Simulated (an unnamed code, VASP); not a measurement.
## Two plane-wave programs on Zn

```
Zn
1.0
     0.00000    1.86717    1.86717
     1.86717    0.00000    1.86717
     1.86717    1.86717    0.00000
Zn
1
Direct
  0.00000 0.00000 0.00000
```

Alike in both runs: task single point; functional LDA; k mesh 16 × 16 × 16; occupations fermi-dirac, width 0.1 eV; no spin polarisation.

|  | VASP | unnamed code |
| --- | --- | --- |
| version | VASP 6.6.1 | unnamed code |
| potentials or method | VASP PAW LDA potentials, release 64 (Zn), cutoff 520 eV | plane waves (420 eV) with PAW, scalar-relativistic |
| valence electrons in the cell | 12 | 12 |

VASP gave:

```
pressure (GPa) : 5.0
```

Which values does the unnamed code return?

Pressure (GPa): 4.1.

LDA's correlation is that of Perdew and Zunger in VASP and of Perdew and Wang (1992) in the unnamed code.
